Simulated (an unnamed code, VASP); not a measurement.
ZnF2 in VASP and in the unnamed code

```
Zn F
1.0
     4.79943    0.00000    0.00000
     0.00000    4.79943    0.00000
     0.00000    0.00000    3.17625
Zn F
2 4
Cartesian
  0.0000 0.0000 0.0000
  2.3997 2.3997 1.5881
  3.3390 1.4604 0.0000
  3.8601 3.8601 1.5881
  1.4604 3.3390 0.0000
  0.9393 0.9393 1.5881
```

Alike in both runs: task single point; functional r2SCAN; k mesh 6 × 6 × 8; occupations gaussian, width 0.02 eV; no spin polarisation.

```csv
,VASP,unnamed code
version,VASP 6.6.1,unnamed code
potentials or method,"VASP PAW PBE potentials, release 64 (Zn, F)","scalar-relativistic, plane waves, PAW"
plane-wave cutoff (eV),660,500
valence electrons in the cell,52,52
```

VASP gave:

- gap on the k mesh at the Fermi level (eV): 4.16
- least direct gap on the mesh (eV): 4.16
- pressure (GPa): -5.6
- traceless stress, the component that is largest in VASP (GPa): -0.47
- rms of the force components (eV/Å): 0.011

Task: Which values does the unnamed code return?

Result: gap on the k mesh at the Fermi level (eV): 4.22; least direct gap on the mesh (eV): 4.22; pressure (GPa): -5.9; traceless stress, the component that is largest in VASP (GPa): -0.61; rms of the force components (eV/Å): 0.019.

VASP's potentials were made for PBE, not for r2SCAN. Atom by atom the forces differ by 0.008 eV/Å (rms over components).

Cost of the runs:

- unnamed code: 167 s of wall time on 1 thread of an Intel Xeon at 2.5 GHz (Skylake/Cascade Lake), started by `dft run input.yaml --threads 1 --pin off --max-ram 2560MiB --backend cpu --events-out ev --progress --plain --runs-dir out`.

Each time is that of a single run on a host shared with other jobs, which can slow it. A time includes anything else that the run computed. The unnamed code was a development build. These times show the scale of the cost.
